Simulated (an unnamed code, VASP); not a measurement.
## Two plane-wave programs on Cu4Re3

INCAR

```
PREC = Accurate ; ENCUT = 600
EDIFF = 1E-7 ; ISMEAR = 0
SIGMA = 0.1 ; LREAL = F
LASPH = T ; NELM = 80
ALGO = Normal ; ISIF = 3
LWAVE = F ; LCHARG = F
GGA = PE ; IBRION = 2
NSW = 90 ; EDIFFG = -0.04
```

Contents of KPOINTS:

```
regular mesh
0
Gamma
  4 4 4
```

File POSCAR:

```
Cu4Re3
1.0
    4.6184778700      0.0000000000      0.0000000000
    0.0000000000      4.6184778700      0.0000000000
    0.0000000000      0.0000000000      4.6184778700
Cu Re
4 3
Direct
    0.0000000000      0.0000000000      0.0000000000
    0.0000000000      0.5000000000      0.5000000000
    0.5000000000      0.0000000000      0.5000000000
    0.5000000000      0.5000000000      0.0000000000
    0.5000000000      0.0000000000      0.0000000000
    0.0000000000      0.5000000000      0.0000000000
    0.0000000000      0.0000000000      0.5000000000
```

Input for the unnamed code:

```yaml
crystal:
  lattice:
    - [4.61847787, 0.0, 0.0]
    - [0.0, 4.61847787, 0.0]
    - [0.0, 0.0, 4.61847787]
  atoms:
    - { symbol: Cu, position: [0.0, 0.0, 0.0] }
    - { symbol: Cu, position: [0.0, 0.5, 0.5] }
    - { symbol: Cu, position: [0.5, 0.0, 0.5] }
    - { symbol: Cu, position: [0.5, 0.5, 0.0] }
    - { symbol: Re, position: [0.5, 0.0, 0.0] }
    - { symbol: Re, position: [0.0, 0.5, 0.0] }
    - { symbol: Re, position: [0.0, 0.0, 0.5] }
basis:
  ecutwfc: 420
kpoints:
  mp_grid: { grid: [4, 4, 4] }
hamiltonian:
  xc: pbe
scf:
  occupations: { method: gaussian, width: 0.1 }
  lower_state_search: "off"
output:
  forces: true
  stress: true
  eigenvalues: true
relax:
  adjacent_minimum: "off"
  f_tol: 0.04
  max_steps: 70
  cell: { stress_tol: 0.4 }
```

Alike in both runs: task relaxation of cell and atoms; functional PBE; k mesh 4 × 4 × 4; occupations gaussian, width 0.1 eV; no spin polarisation.

```csv
,VASP,unnamed code
version,VASP 6.6.1,unnamed code
potentials or method,"VASP PAW PBE potentials, release 64 (Cu, Re), cutoff 600 eV","scalar-relativistic, plane waves, PAW"
valence electrons in the cell,65,121
```

|  | VASP | unnamed code | unnamed code less VASP |
| --- | --- | --- | --- |
| gap on the k mesh at the Fermi level, each at its own relaxed structure (eV) | none | none | - |
| relaxed volume (Å³/atom) | 16.61 | 16.61 | -0.004 |
| relaxed cell length with the largest relative difference (Å) | 4.881 | 4.881 | -0.0004 |

A gap of «none» marks a metal or a gap that the smearing closes. VASP's potentials hold 65 valence electrons a cell and the unnamed code's 121, so a difference there can come from the potentials and not from the codes.

Spin-orbit coupling is off throughout. Noted on VASP's run: the volume moved by over 15 %.

Run times:

|  | unnamed code | VASP |
| --- | --- | --- |
| wall time | 29 s | not given |
| run on | 1 thread | 1 core |
| processor | Intel Xeon Platinum 8488C (Sapphire Rapids) | Intel Xeon Platinum 8488C (Sapphire Rapids) |
| launch command | `dft run input.yaml --threads 1 --pin off --max-ram 2560MiB --backend cpu --events-out ev --progress --plain --runs-dir out` | `mpirun -np 1 vasp_std > vasp.out` |

Each time is that of a single run on a shared host, so it is rough. The unnamed code's time covers its whole relaxation, of 5 steps. The unnamed code was a development build.
